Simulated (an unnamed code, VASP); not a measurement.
## PbO2: VASP beside the unnamed code

File POSCAR:

```
PbO2
1.0
    0.0000000000      2.3888286791      2.3888286791
    2.3888286791      0.0000000000      2.3888286791
    2.3888286791      2.3888286791      0.0000000000
Pb O
1 2
Direct
    0.0000000000      0.0000000000      0.0000000000
    0.2500000000      0.2500000000      0.2500000000
    0.7500000000      0.7500000000      0.7500000000
```

Contents of INCAR.step1:

```
SYSTEM = PbO2
  PREC = Accurate
  ENCUT = 600
  ISMEAR = 0
  SIGMA = 0.1
  LREAL = .FALSE.
  LASPH = .TRUE.
  NELM = 80
  GGA = PE
  ALGO = Normal
  EDIFF = 1E-4
  LWAVE = .TRUE.
  LCHARG = .FALSE.
```

INCAR.step2

```
SYSTEM = PbO2
  PREC = Accurate
  ENCUT = 600
  EDIFF = 1E-6
  ISMEAR = 0
  SIGMA = 0.1
  LREAL = .FALSE.
  LASPH = .TRUE.
  NELM = 80
  ALGO = Normal
  ISIF = 3
  LWAVE = .FALSE.
  LCHARG = .FALSE.
  METAGGA = R2SCAN
  LMIXTAU = .TRUE.
  IBRION = 2
  NSW = 80
  EDIFFG = -0.05
  ISTART = 1
```

KPOINTS

```
regular mesh
0
G
  8 8 8
  0 0 0
```

Input for the unnamed code:

```yaml
crystal:
  lattice:
    - [0.0, 2.3888286791, 2.3888286791]
    - [2.3888286791, 0.0, 2.3888286791]
    - [2.3888286791, 2.3888286791, 0.0]
  atoms:
    - { symbol: Pb, position: [0.0, 0.0, 0.0] }
    - { symbol: O, position: [0.25, 0.25, 0.25] }
    - { symbol: O, position: [0.75, 0.75, 0.75] }
basis:
  ecutwfc: 500
kpoints:
  mp_grid: { grid: [8, 8, 8] }
hamiltonian:
  xc: r2scan
scf:
  occupations: { method: gaussian, width: 0.1 }
output:
  forces: true
  stress: true
  eigenvalues: true
relax:
  adjacent_minimum: "off"
  f_tol: 0.05
  max_steps: 60
  cell: { stress_tol: 0.5 }
```

Alike in both runs: task relaxation of cell and atoms; functional r2SCAN; k mesh 8 × 8 × 8; occupations gaussian, width 0.1 eV; no spin polarisation.

|  | VASP | unnamed code |
| --- | --- | --- |
| version | VASP 6.6.1 | unnamed code |
| potentials or method | VASP PAW PBE potentials, release 64 (Pb_d, O), cutoff 600 eV | scalar-relativistic, plane waves, PAW |
| valence electrons in the cell | 26 | 26 |

|  | VASP | unnamed code | unnamed code less VASP |
| --- | --- | --- | --- |
| gap on the k mesh at the Fermi level, each at its own relaxed structure (eV) | none | none | - |
| relaxed volume (Å³/atom) | 12.59 | 12.52 | -0.065 |
| relaxed cell length with the largest relative difference (Å) | 3.766 | 3.759 | -0.0065 |

VASP's potentials were made for PBE, not for r2SCAN. A gap of «none» marks a metal or a gap that the smearing closes.

Neither program's run includes spin-orbit coupling. Noted on VASP's run: the volume moved by over 15 %.

Cost of the runs:

|  | VASP | unnamed code |
| --- | --- | --- |
| wall time | not given | 14 s |
| run on | 1 core | 1 thread |
| processor | Intel Xeon Platinum 8375C (Ice Lake) | virtual AMD Turin (Zen 5) |
| launch command | `mpirun -np 1 vasp_std > vasp.out` | `dft run input.yaml --threads 1 --pin off --max-ram 2560MiB --backend cpu --events-out ev --progress --plain --runs-dir out` |

Each run was timed once on a host shared with other jobs, which can slow it. The unnamed code's time covers its whole relaxation, of 8 steps. The unnamed code was a development build.
